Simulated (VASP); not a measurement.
# ZrTi2N3: single point with PBE

The system is ZrTi2N3.

```
Zr Ti N
1.0
     3.09160    0.00000    0.00000
    -1.54580    2.67740    0.00000
     0.00000    0.00000    7.56348
Zr Ti N
1 2 3
Direct
  0.00000 0.00000 0.00000
  0.33333 0.66667 0.65861
  0.66667 0.33333 0.34139
  0.66667 0.33333 0.81716
  0.00000 0.00000 0.50000
  0.33333 0.66667 0.18284
```

```yaml
Program: VASP 6.6.1
Task: single point
Functional: PBE
Potentials_or_basis: VASP PAW PBE potentials, release 64 (Zr_sv, Ti_sv, N)
Cutoff: 520 eV
k_mesh: 12 × 12 × 6
Occupations: gaussian, width 0.1 eV
Spin: no spin polarisation
```

The pressure is 0.4 GPa, the largest force is 0.014 eV/Å and the band gap on the k mesh is zero (an odd number of electrons rules out a gap without spin polarisation).

Forces on the atoms (eV/Å):
```
Zr   0.000  0.000  0.000
Ti   0.000  0.000 -0.003
Ti   0.000  0.000  0.003
N    0.000  0.000  0.014
N    0.000  0.000  0.000
N    0.000  0.000 -0.014
```

Stress tensor (GPa, compression positive):
```
0.43 0.00 0.00
0.00 0.43 0.00
0.00 0.00 0.34
```

Levels at points of the mesh, in eV from the Fermi level:
| k point | band 23 | band 24 | band 25 | band 26 | band 27 | band 28 | band 29 | band 30 |
| --- | --- | --- | --- | --- | --- | --- | --- | --- |
| (0.00, 0.00, 0.00) | -2.20 | -2.14 | -0.54 | -0.54 | -0.54 | 0.79 | 0.79 | 1.03 |
| (0.50, 0.00, 0.00) | -3.18 | -3.16 | -3.10 | 0.66 | 0.68 | 1.55 | 1.78 | 1.91 |
| (0.00, 0.00, 0.50) | -3.42 | -3.42 | -0.17 | -0.17 | 0.17 | 0.19 | 0.35 | 0.35 |
| (0.50, 0.00, 0.50) | -4.01 | -3.81 | -1.46 | -1.34 | 1.53 | 1.71 | 1.93 | 2.11 |

Run time: 110 s on 1 thread of Intel(R) Xeon(R) 6975P-C (Granite Rapids), on a shared host, peak memory 0.32 GiB.

Caveat: an odd number of electrons without spin polarisation forces a metal; a magnetic or distorted state may lie lower.
